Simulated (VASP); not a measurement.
A run of VASP 6.6.1 is set up as follows.

Contents of INCAR:

```
SYSTEM = Te
PREC     = Accurate       ! precision mode
ENCUT    = 520            ! plane-wave cutoff, eV
EDIFF    = 1E-6           ! SCF threshold, eV
ISMEAR   = -1             ! smearing method
SIGMA    = 0.05           ! smearing width, eV
LREAL    = .FALSE.        ! projectors in reciprocal space
LASPH    = .TRUE.         ! aspherical terms in the spheres
NELM     = 100            ! most SCF steps
ALGO     = Normal         ! electronic algorithm
ISIF     = 2              ! what is computed and relaxed
LWAVE    = .FALSE.        ! write WAVECAR
LCHARG   = .FALSE.        ! write CHGCAR
GGA      = PE             ! functional
NBANDS   = 13             ! bands
```

KPOINTS

```
regular mesh
0
G
  12 12 12
  0 0 0
```

POSCAR

```
Te
1.0
    1.7339857363     -1.0011171316      2.8328086997
    0.0000000000      2.0022342633      2.8328086997
   -1.7339857363     -1.0011171316      2.8328086997
Te
2
Direct
    0.2500000000      0.2500000000      0.2500000000
   -0.2500000000     -0.2500000000     -0.2500000000
```

Potentials or basis: VASP PAW PBE potentials, release 64 (Te).

Command:

```bash
$ cat potpaw_PBE.64/Te/POTCAR > POTCAR
$ mpirun -np 1 vasp_std > vasp.out
```

(1) What does it give for the pressure?

(2) What does it give for the band gap on the k mesh?

Results:

(1) 220.7 GPa.

(2) zero (bands 6 and 7 overlap by 3.47 eV).

Caveat: the cell stands under pressure; spin-orbit coupling is left out, which moves the levels of the heavy elements.

The PBE single point behind this (2 atoms in its input) took 25 s on one MPI rank of Intel Xeon 6975P-C (Granite Rapids). The host was shared, so the time is rough.
